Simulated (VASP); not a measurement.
The system is Be2S.

```
Be S
1.0
     1.65000    0.95263    3.85000
    -1.65000    0.95263    3.85000
     0.00000   -1.90526    3.85000
Be S
2 1
Direct
  0.40900 0.40900 0.40900
  0.59100 0.59100 0.59100
  0.00000 0.00000 0.00000
```

```yaml
Program: VASP 6.6.1
Task: relaxation of cell and atoms
Functional: PBE
Potentials_or_basis: VASP PAW PBE potentials, release 64 (Be, S)
Cutoff: 600 eV
k_mesh: 7 × 7 × 7
Occupations: gaussian, width 0.2 eV
Spin: no spin polarisation
```

At the start: pressure 12.8 GPa; volume 12.10 Å³/atom.

Where does the relaxation end?

Over 8 steps the energy falls by 194.5 meV/atom and the volume is 14.00 Å³/atom (+15.7 %); space group R-3m (No. 166, to 0.1 Å) before and after.

Step by step:
```csv
step,energy change (eV),largest force (eV/Å),pressure (GPa),volume (Å³)
1,0.0000,1.4277,12.77,36.31
2,-0.3259,0.4288,1.08,41.62
3,-0.3344,0.2132,-0.58,42.86
4,-0.4323,0.2564,-1.68,43.67
5,-0.5119,0.3041,-5.18,45.78
6,-0.5335,0.0346,-3.73,44.96
7,-0.5359,0.0839,-4.01,45.12
8,-0.5835,0.0453,0.12,42.01
```

Final structure:
```cif
data_structure
_symmetry_space_group_name_H-M 'P 1'
_symmetry_Int_Tables_number 1
_cell_length_a 4.9210
_cell_length_b 4.9210
_cell_length_c 4.9210
_cell_angle_alpha 38.772
_cell_angle_beta 38.772
_cell_angle_gamma 38.772
_cell_volume 42.01
loop_
_atom_site_label
_atom_site_type_symbol
_atom_site_fract_x
_atom_site_fract_y
_atom_site_fract_z
_atom_site_occupancy
Be1 Be 0.42268 0.42268 0.42268 1
Be2 Be 0.57732 0.57732 0.57732 1
S1 S 0.00000 0.00000 0.00000 1
```

Caveat: the volume moved by over 15 % at a fixed basis, so the end points are rough; the relaxation stopped at a loose force limit of 0.08 eV/Å, so its end isn't a converged minimum.

Cost: the PBE cell relaxation behind this (3 atoms in its input) took 3.9 min of wall time on one MPI rank of Intel Xeon 8481C. The command was `mpirun -np 1 vasp_std > vasp.out`. The host was shared, so the time is rough.
